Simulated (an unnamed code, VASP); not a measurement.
# PdAuC4N4: VASP beside the unnamed code

```xyz
10
Lattice="5.9086 0.0000 0.0000 0.0000 5.9086 0.0000 0.0000 0.0000 5.9086" Properties=species:S:1:pos:R:3 pbc="T T T"
Pd    2.9543    2.9543    2.9543
C     1.1068    1.1068    1.1068
C     1.1068    4.8018    4.8018
C     4.8018    1.1068    4.8018
C     4.8018    4.8018    1.1068
Au    0.0000    0.0000    0.0000
N     1.7823    1.7823    1.7823
N     1.7823    4.1263    4.1263
N     4.1263    1.7823    4.1263
N     4.1263    4.1263    1.7823
```

Alike in both runs: task relaxation of cell and atoms; functional PBE; k mesh 4 × 4 × 4; occupations gaussian, width 0.1 eV; collinear spin.

|  | VASP | unnamed code |
| --- | --- | --- |
| version | VASP 6.6.1 | unnamed code |
| potentials or method | VASP PAW PBE potentials, release 64 (Pd, C, Au, N) | scalar-relativistic, plane waves, PAW |
| plane-wave cutoff (eV) | 600 | 420 |
| valence electrons in the cell | 57 | 73 |

VASP gave:

| Item | Value |
| --- | --- |
| gap on the k mesh at the Fermi level, each at its own relaxed structure (eV) | none |
| net moment per atom (μB) | 0.26 |
| size of the moment on the site where the two differ most (μB) | 1.27 |
| relaxed volume (Å³/atom) | 23.18 |
| relaxed length of the cell vector where the two differ most in proportion (Å) | 6.143 |

Problem. Which values does the unnamed code return?

Solution. gap on the k mesh at the Fermi level, each at its own relaxed structure (eV): none; net moment per atom (μB): 0.26; size of the moment on the site where the two differ most (μB): 1.07; relaxed volume (Å³/atom): 23.20; relaxed length of the cell vector where the two differ most in proportion (Å): 6.144.

Site moments also hang on the region over which each program counts them. A gap of «none» marks a metal or a gap that the smearing closes. VASP's potentials hold 57 valence electrons a cell and the unnamed code's 73, so a difference there can come from the potentials and not from the codes.

Neither program's run includes spin-orbit coupling. Noted on VASP's run: the standard files for N, O and F lose accuracy on very short bonds.

Time and hardware:

- unnamed code: 130 s of wall time on 1 thread of an Intel Xeon Platinum 8488C (Sapphire Rapids), started by `dft run input.yaml --threads 1 --pin off --max-ram 2560MiB --backend cpu --events-out ev --progress --plain --runs-dir out`.

Each run was timed once on a shared host, so it is rough. The unnamed code's time covers its whole relaxation, of 8 steps. The unnamed code was a development build. These times show the scale of the cost.
